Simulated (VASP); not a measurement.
# Ti2O3 (Pnma) in VASP: notebook

The runs below take Ti2O3 through single point, with PBEsol.

Everything below comes from runs of VASP 6.6.1. Logs are shortened: lines on timing, memory, paths and dates and some standing lists are left out, and cuts for length are marked.

### 1 The cell of the first run

It takes space group Pnma (No. 62, orthorhombic). The conventional cell has a = 7.704 Å, b = 2.791 Å, c = 7.980 Å, α = 90.00°, β = 90.00°, γ = 90.00°. Within 3.1 Å of Ti (site symmetry m) lie 7 O at 2.02 to 2.10 Å and 6 Ti at 2.79 to 3.03 Å. Within 3.1 Å of Ti (site symmetry m) lie 8 O at 1.98 to 2.70 Å and 6 Ti at 2.79 to 3.03 Å. Within 2.8 Å of O (site symmetry m) lie 5 Ti at 2.08 to 2.13 Å and 10 O at 2.53 to 2.79 Å. Within 2.8 Å of O (site symmetry m) lie 5 Ti at 2.03 to 2.10 Å and 8 O at 2.36 to 2.79 Å. O (site symmetry m) has 5 Ti at 1.98 to 2.70 Å and 10 O at 2.36 to 2.79 Å within 2.8 Å.

### 2 Single point, PBEsol (8.58 Å³/atom)

Input file INCAR:

```
SYSTEM = Ti2O3
PREC = Accurate
ENCUT = 520
EDIFF = 1E-7
ISMEAR = 0
SIGMA = 0.01
LREAL = Auto
LASPH = .TRUE.
NELM = 100
ALGO = Normal
ISIF = 2
LWAVE = .FALSE.
LCHARG = .FALSE.
GGA = PS
NBANDS = 100
KPAR = 4
```

Input file KPOINTS:

```
regular mesh
0
G
  6 12 6
  0 0 0
```

Input file POSCAR:

```
Ti2O3
1.0
    7.7043766218      0.0000000000      0.0000000000
    0.0000000000      2.7908516916      0.0000000000
    0.0000000000      0.0000000000      7.9800421896
Ti O
8 12
Direct
    0.0294077958      0.2500000000      0.6848719300
    0.5294077958      0.2500000000      0.8151280700
    0.9705922042      0.7500000000      0.3151280700
    0.4705922042      0.7500000000      0.1848719300
    0.1968125769      0.2500000000      0.0179840008
    0.6968125769      0.2500000000      0.4820159992
    0.8031874231      0.7500000000      0.9820159992
    0.3031874231      0.7500000000      0.5179840008
    0.9429583157      0.2500000000      0.1243337009
    0.4429583157      0.2500000000      0.3756662991
    0.0570416843      0.7500000000      0.8756662991
    0.5570416843      0.7500000000      0.6243337009
    0.1209648055      0.2500000000      0.4468022275
    0.6209648055      0.2500000000      0.0531977725
    0.8790351945      0.7500000000      0.5531977725
    0.3790351945      0.7500000000      0.9468022275
    0.7920423708      0.2500000000      0.8071396001
    0.2920423708      0.2500000000      0.6928603999
    0.2079576292      0.7500000000      0.1928603999
    0.7079576292      0.7500000000      0.3071396001
```

Potentials or basis: VASP PAW PBE potentials, release 64 (Ti_sv, O).

Command:

```
> cat potpaw_PBE.64/Ti_sv/POTCAR potpaw_PBE.64/O/POTCAR > POTCAR
> mpirun -np 4 vasp_std > vasp.out
```

OUTCAR:

```text
SYSTEM = Ti2O3
   PREC = Accurate
   ENCUT = 520
   EDIFF = 1E-7
   ISMEAR = 0
   LREAL = Auto
   LASPH = .TRUE.
   NELM = 100
   ISIF = 2
   GGA = PS

 ion  position               nearest neighbor table
   1  0.029  0.250  0.685-  18 2.02  13 2.03  17 2.07  11 2.08  11 2.08  15 2.10  15 2.10   8 2.86
                             8 2.86
   2  0.529  0.250  0.815-  17 2.02  14 2.03  18 2.07  12 2.08  12 2.08  16 2.10  16 2.10   7 2.86
                             7 2.86
   3  0.971  0.750  0.315-  20 2.02  15 2.03  19 2.07   9 2.08   9 2.08  13 2.10  13 2.10   6 2.86
                             6 2.86
   4  0.471  0.750  0.185-  19 2.02  16 2.03  20 2.07  10 2.08  10 2.08  14 2.10  14 2.10   5 2.86
                             5 2.86
   5  0.197  0.250  0.018-  19 1.98  19 1.98  16 2.06  16 2.06  11 2.10  11 2.10   9 2.13   4 2.86
                             4 2.86
   6  0.697  0.250  0.482-  20 1.98  20 1.98  15 2.06  15 2.06  12 2.10  12 2.10  10 2.13   3 2.86
                             3 2.86
   7  0.803  0.750  0.982-  17 1.98  17 1.98  14 2.06  14 2.06   9 2.10   9 2.10  11 2.13   2 2.86
                             2 2.86
   8  0.303  0.750  0.518-  18 1.98  18 1.98  13 2.06  13 2.06  10 2.10  10 2.10  12 2.13   1 2.86
                             1 2.86
   9  0.943  0.250  0.124-   3 2.08   3 2.08   7 2.10   7 2.10   5 2.13
  10  0.443  0.250  0.376-   4 2.08   4 2.08   8 2.10   8 2.10   6 2.13
  11  0.057  0.750  0.876-   1 2.08   1 2.08   5 2.10   5 2.10   7 2.13
  12  0.557  0.750  0.624-   2 2.08   2 2.08   6 2.10   6 2.10   8 2.13
  13  0.121  0.250  0.447-   1 2.03   8 2.06   8 2.06   3 2.10   3 2.10
  14  0.621  0.250  0.053-   2 2.03   7 2.06   7 2.06   4 2.10   4 2.10
  15  0.879  0.750  0.553-   3 2.03   6 2.06   6 2.06   1 2.10   1 2.10
  16  0.379  0.750  0.947-   4 2.03   5 2.06   5 2.06   2 2.10   2 2.10
  17  0.792  0.250  0.807-   7 1.98   7 1.98   2 2.02   1 2.07
  18  0.292  0.250  0.693-   8 1.98   8 1.98   1 2.02   2 2.07
  19  0.208  0.750  0.193-   5 1.98   5 1.98   4 2.02   3 2.07
  20  0.708  0.750  0.307-   6 1.98   6 1.98   3 2.02   4 2.07

  LATTYP: Found a simple orthorhombic cell.
 ALAT       =     2.7908516916
 B/A-ratio  =     2.7605826010
 C/A-ratio  =     2.8593573115

  Lattice vectors:

 A1 = (   0.0000000000,  -2.7908516916,   0.0000000000)
 A2 = (   7.7043766218,   0.0000000000,   0.0000000000)
 A3 = (   0.0000000000,   0.0000000000,   7.9800421896)

Analysis of symmetry for initial positions (statically):
=====================================================================
 Subroutine PRICEL returns:
 Original cell was already a primitive cell.

 Routine SETGRP: Setting up the symmetry group for a
 simple orthorhombic supercell.

 Subroutine GETGRP returns: Found  8 space group operations
 (whereof  2 operations were pure point group operations)
 out of a pool of  8 trial point group operations.

The static configuration has the point symmetry S_2 .
 The point group associated with its full space group is D_2h.

Analysis of symmetry for dynamics (positions and initial velocities):
=====================================================================
 Subroutine PRICEL returns:
 Original cell was already a primitive cell.

 Routine SETGRP: Setting up the symmetry group for a
 simple orthorhombic supercell.

 Subroutine GETGRP returns: Found  8 space group operations
 (whereof  2 operations were pure point group operations)
 out of a pool of  8 trial point group operations.

The dynamic configuration has the point symmetry S_2 .
 The point group associated with its full space group is D_2h.

 Subroutine INISYM returns: Found  8 space group operations
 (whereof  2 operations are pure point group operations),
 and found     1 'primitive' translations

----------------------------------------------------------------------------------------

                                     Primitive cell

  volume of cell :     171.5851

  direct lattice vectors                    reciprocal lattice vectors
     7.704376622  0.000000000  0.000000000     0.129796355  0.000000000  0.000000000
     0.000000000  2.790851692  0.000000000     0.000000000  0.358313558  0.000000000
     0.000000000  0.000000000  7.980042190     0.000000000  0.000000000  0.125312621

  length of vectors
     7.704376622  2.790851692  7.980042190     0.129796355  0.358313558  0.125312621

  position of ions in fractional coordinates (direct lattice)
     0.029407796  0.250000000  0.684871930
     0.529407796  0.250000000  0.815128070
     0.970592204  0.750000000  0.315128070
     0.470592204  0.750000000  0.184871930
     0.196812577  0.250000000  0.017984001
     0.696812577  0.250000000  0.482015999
[... 12 lines left out ...]
     0.207957629  0.750000000  0.192860400
     0.707957629  0.750000000  0.307139600

  ion indices of the primitive-cell ions
   primitive index   ion index
[... 34 lines left out ...]
     0.000000000  0.000000000  0.020885437     0.000000000  0.000000000  0.166666667

  Length of vectors
     0.021632726  0.029859463  0.020885437

  Shift w.r.t. Gamma in fractional coordinates (k-lattice)
     0.000000000  0.000000000  0.000000000

 Subroutine IBZKPT returns following result:
 ===========================================

 Found    112 irreducible k-points:

 Following reciprocal coordinates:
            Coordinates               Weight
  0.000000  0.000000  0.000000      1.000000
  0.166667  0.000000  0.000000      2.000000
  0.333333  0.000000  0.000000      2.000000
  0.500000  0.000000  0.000000      1.000000
  0.000000  0.083333  0.000000      2.000000
  0.166667  0.083333  0.000000      4.000000
[... 16 lines left out ...]
  0.333333  0.416667  0.000000      4.000000
  0.500000  0.416667  0.000000      2.000000
 [... further k-points ...]
   k-points           NKPTS =    112   k-points in BZ     NKDIM =    112   number of bands    NBANDS=    100
   number of dos      NEDOS =    301   number of ions     NIONS =     20
   total plane-waves  NPLWV =  86400
   dimension x,y,z NGX =    60 NGY =   24 NGZ =   60
   dimension x,y,z NGXF=   120 NGYF=   48 NGZF=  120
   ions per type =               8  12
   NGX,Y,Z   is equivalent  to a cutoff of  12.95, 14.30, 12.50 a.u.
   NGXF,Y,Z  is equivalent  to a cutoff of  25.89, 28.59, 25.00 a.u.
 SYSTEM =  Ti2O3
   PREC   = accura    normal or accurate (medium, high low for compatibility)
   ISTART =      0    job   : 0-new  1-cont  2-samecut
   ICHARG =      2    charge: 1-file 2-atom 10-const
   ISPIN  =      1    spin polarized calculation?
   LNONCOLLINEAR =      F non collinear calculations
   LSORBIT =      F    spin-orbit coupling
   LASPH  =      T    aspherical Exc in radial PAW
   ENCUT  =  520.0 eV  38.22 Ry    6.18 a.u.  14.33  5.19 14.84*2*pi/ulx,y,z
   NELM   =    100;   NELMIN=  2; NELMDL= -5     # of ELM steps
   EDIFF  = 0.1E-06   stopping-criterion for ELM
   LREAL  =      T    real-space projection
   EDIFFG = 0.1E-05   stopping-criterion for IOM
   NSW    =      0    number of steps for IOM
   IBRION =     -1    ionic relax: 0-MD 1-quasi-New 2-CG
   NFREE  =      0    steps in history (QN), initial steepest desc. (CG)
   ISIF   =      2    stress and relaxation
   ISYM   =      2    0-nonsym 1-usesym 2-fastsym
   POTIM  = 0.5000    time-step for ionic-motion
   TEBEG  =    0.0;   TEEND  =   0.0 temperature during run
   PSTRESS=    0.0 pullay stress
   NELECT =     168.0000    total number of electrons
   NUPDOWN=      -1.0000    fix difference up-down
   EMIN   =  10.00;   EMAX   =-10.00  energy-range for DOS
   EFERMI =   0.00;   METHOD = LEGACY
   ISMEAR =     0;   SIGMA  =   0.01  broadening in eV -4-tet -1-fermi 0-gaus
   EFERMI_NEDOS =   21; number of points for ismear=-14 and -15
   IALGO  =     38    algorithm
   IMIX   =      4    mixing-type and parameters
     AMIX     =   0.40;   BMIX     =  1.00
     AMIX_MAG =   1.60;   BMIX_MAG =  1.00
  volume/ion in A,a.u.               =       8.58        57.90
  Fermi-wavevector in a.u.,A,eV,Ry     =   1.625617  3.071970 35.955152  2.642629
  Thomas-Fermi vector in A             =   2.718710
   LORBIT       =      0    0 simple, 1 ext, 2 COOP (PROOUT), +10 PAW based schemes
   GGA     = PS    functional components
   LHFCALC =     F    Hartree Fock is set to
   AEXX    =    0.0000 exact exchange contribution
   IVDW    =     0    specifies the selected vdW correction
   LEPSILON=     F    determine dielectric tensor
   LRPA    =     F    only Hartree local field effects (RPA)
 non-spin polarized calculation
 Gauss-broadening in eV      SIGMA  =   0.01
  energy-cutoff  :      520.00
  volume of cell :      171.59
 maximum number of plane-waves:      4648
 NGX is ok and might be reduce to    60

 number of electron     167.9999963 magnetization

 Free energy of the ion-electron system (eV)
  ---------------------------------------------------
  ext. energy  EPLUGINS =         0.00000000
  ---------------------------------------------------
  free energy    TOTEN  =      -189.33338782 eV

  energy without entropy =     -189.33338782  energy(sigma->0) =     -189.33338782

 E-fermi :  10.8642     XC(G=0): -13.3558

 val. band max:       10.7638020960   @ k =   0.0000   0.3333   0.0000
 cond. band min:      10.9046092136   @ k =   0.0000   0.2500   0.0000
 fundamental gap:      0.1408071175
 Fermi energy:        10.8641882907

 k-point     1 :       0.0000    0.0000    0.0000
  band No.  band energies     occupation
      1     -47.2000      2.00000
      2     -47.1935      2.00000
      3     -47.1848      2.00000
      4     -47.1836      2.00000
      5     -46.7742      2.00000
      6     -46.7691      2.00000
[... 2365 lines left out ...]
     95      13.0454      0.00000
     96      13.0461      0.00000

 [... further k-points ...]

 [bands above 96 left out]

------------------------ aborting loop because EDIFF is reached ----------------------------------------

  FORCE on cell =-STRESS in cart. coord.  units (eV):
  Direction    XX          YY          ZZ          XY          YZ          ZX
  --------------------------------------------------------------------------------------
  -------------------------------------------------------------------------------------
  Total       10.0024804     10.1481984     10.0458196      0.0000000      0.0000000      0.0000000
  in kB       93.3982718     94.7589153     93.8029524      0.0000000      0.0000000      0.0000000
  external PRESSURE =      93.9867132 kB  Pullay stress =       0.0000000 kB

 VOLUME and BASIS-vectors are now :
 -----------------------------------------------------------------------------
  energy-cutoff  :      520.00
  volume of cell :      171.59
      direct lattice vectors                 reciprocal lattice vectors
     7.704376622  0.000000000  0.000000000     0.129796355  0.000000000  0.000000000
     0.000000000  2.790851692  0.000000000     0.000000000  0.358313558  0.000000000
     0.000000000  0.000000000  7.980042190     0.000000000  0.000000000  0.125312621

 POSITION                                       TOTAL-FORCE (eV/Angst)
 -----------------------------------------------------------------------------------
      0.22657      0.69771      5.46531        -0.006698     -0.000000      0.027603
      4.07876      0.69771      6.50476        -0.006698     -0.000000     -0.027603
      7.47781      2.09314      2.51474         0.006698      0.000000     -0.027603
      3.62562      2.09314      1.47529         0.006698      0.000000      0.027603
      1.51632      0.69771      0.14351         0.011001      0.000000     -0.044890
      5.36851      0.69771      3.84651         0.011001      0.000000      0.044890
[... 12 lines left out ...]
      1.60218      2.09314      1.53903        -0.013883      0.000000      0.052402
      5.45437      2.09314      2.45099        -0.013883      0.000000     -0.052402
 -----------------------------------------------------------------------------------
    total drift:                                0.000000      0.000000     -0.000000

  FREE ENERGIE OF THE ION-ELECTRON SYSTEM (eV)
  ---------------------------------------------------
  free  energy   TOTEN  =      -189.3333878173 eV

  energy  without entropy=     -189.3333878173  energy(sigma->0) =     -189.33338782
```

Run time: 13 min. Hardware: 4 MPI ranks of Intel Xeon 6975P-C (Granite Rapids), shared host; peak memory 1.1 GiB.

What came out:

| Item | Value |
| --- | --- |
| Free energy | -189.3334 eV |
| Pressure | 9.4 GPa |
| Largest force | 0.054 eV/Å |
| Band gap on the k mesh | 0.14 eV (least direct gap 0.19 eV) |

Forces in eV/Å, atoms in the order of the input:
```
Ti  -0.007  0.000  0.028
Ti  -0.007  0.000 -0.028
Ti   0.007  0.000 -0.028
Ti   0.007  0.000  0.028
Ti   0.011  0.000 -0.045
Ti   0.011  0.000  0.045
Ti  -0.011  0.000  0.045
Ti  -0.011  0.000 -0.045
O    0.002  0.000 -0.001
O    0.002  0.000  0.001
O   -0.002  0.000  0.001
O   -0.002  0.000 -0.001
O   -0.006  0.000 -0.006
O   -0.006  0.000  0.006
O    0.006  0.000  0.006
O    0.006  0.000 -0.006
O    0.014  0.000 -0.052
O    0.014  0.000  0.052
O   -0.014  0.000  0.052
O   -0.014  0.000 -0.052
```

Stress tensor (GPa, compression positive):
```
9.34 0.00 0.00
0.00 9.48 0.00
0.00 0.00 9.38
```

Caveat: the cell stands under pressure; the PAW data sets were made with another functional, which shifts forces and pressure a little.

### 3 Single point, PBEsol

This run uses another cell than the first one, of 8.84 Å³/atom.

Input file INCAR:

```
  PREC = Accurate
  ENCUT = 520
  EDIFF = 1E-6
  ISMEAR = 0
  SIGMA = 0.01
  LREAL = Auto
  LASPH = T
  NELM = 80
  ALGO = Normal
  ISIF = 2
  LWAVE = F
  LCHARG = F
  GGA = PS
  NBANDS = 100
  KPAR = 4
```

Input file KPOINTS:

```
regular mesh
0
Gamma
  6 12 6
```

Input file POSCAR:

```
Ti2O3
1.0
    7.7764286758      0.0000000000      0.0000000000
    0.0000000000      2.8164303728      0.0000000000
    0.0000000000      0.0000000000      8.0765986857
Ti O
8 12
Direct
    0.0296269841      0.2500000000      0.6846647131
    0.5296269841      0.2500000000      0.8153352869
    0.9703730159      0.7500000000      0.3153352869
    0.4703730159      0.7500000000      0.1846647131
    0.1965171537      0.2500000000      0.0183304023
    0.6965171537      0.2500000000      0.4816695977
    0.8034828463      0.7500000000      0.9816695977
    0.3034828463      0.7500000000      0.5183304023
    0.9425979516      0.2500000000      0.1246457065
    0.4425979516      0.2500000000      0.3753542935
    0.0574020484      0.7500000000      0.8753542935
    0.5574020484      0.7500000000      0.6246457065
    0.1209471108      0.2500000000      0.4474495435
    0.6209471108      0.2500000000      0.0525504565
    0.8790528892      0.7500000000      0.5525504565
    0.3790528892      0.7500000000      0.9474495435
    0.7924270141      0.2500000000      0.8089421092
    0.2924270141      0.2500000000      0.6910578908
    0.2075729859      0.7500000000      0.1910578908
    0.7075729859      0.7500000000      0.3089421092
```

Potentials or basis: VASP PAW PBE potentials, release 64 (Ti_sv, O).

Command:

```
> cat potpaw_PBE.64/Ti_sv/POTCAR potpaw_PBE.64/O/POTCAR > POTCAR
> mpirun -np 4 vasp_std > vasp.out
```

Wall time 9.2 min (4 MPI ranks of Intel Xeon 6975P-C (Granite Rapids), shared host); peak memory 1.1 GiB.

It converged, with:

- Free energy: -189.5065 eV
- Pressure: 0.9 GPa
- Largest force: 0.055 eV/Å
- Band gap on the k mesh: 0.14 eV (least direct gap 0.18 eV)

Forces in eV/Å, atoms in the order of the input:
```
Ti  -0.016  0.000  0.018
Ti  -0.016  0.000 -0.018
Ti   0.016  0.000 -0.018
Ti   0.016  0.000  0.018
Ti  -0.011  0.000 -0.054
Ti  -0.011  0.000  0.054
Ti   0.011  0.000  0.054
Ti   0.011  0.000 -0.054
O    0.006  0.000  0.001
O    0.006  0.000 -0.001
O   -0.006  0.000 -0.001
O   -0.006  0.000  0.001
O   -0.008  0.000 -0.015
O   -0.008  0.000  0.015
O    0.008  0.000  0.015
O    0.008  0.000 -0.015
O    0.012  0.000 -0.052
O    0.012  0.000  0.052
O   -0.012  0.000  0.052
O   -0.012  0.000 -0.052
```

Levels at points of the mesh, in eV from the valence-band top:
| k point | band 82 | band 83 | band 84 | band 85 | band 86 | band 87 |
| --- | --- | --- | --- | --- | --- | --- |
| (0.00, 0.00, 0.00) | -0.92 | -0.72 | -0.51 | 0.30 | 0.68 | 0.69 |
| (0.50, 0.00, 0.00) | -1.53 | -0.60 | -0.60 | 0.50 | 0.50 | 0.81 |
| (0.00, 0.50, 0.00) | -0.62 | -0.26 | -0.26 | 1.40 | 1.40 | 1.53 |
| (0.50, 0.50, 0.00) | -0.51 | -0.51 | -0.51 | 1.45 | 1.45 | 1.45 |
| (0.00, 0.00, 0.50) | -1.41 | -0.65 | -0.65 | 0.47 | 0.47 | 1.00 |
| (0.50, 0.00, 0.50) | -1.16 | -0.99 | -0.99 | 0.52 | 0.52 | 0.97 |
| (0.00, 0.50, 0.50) | -0.52 | -0.39 | -0.39 | 1.27 | 1.27 | 1.48 |
| (0.50, 0.50, 0.50) | -0.53 | -0.53 | -0.53 | 1.39 | 1.39 | 1.39 |

Caveat: the PAW data sets were made with another functional, which shifts forces and pressure a little. A k mesh can miss the band edges.
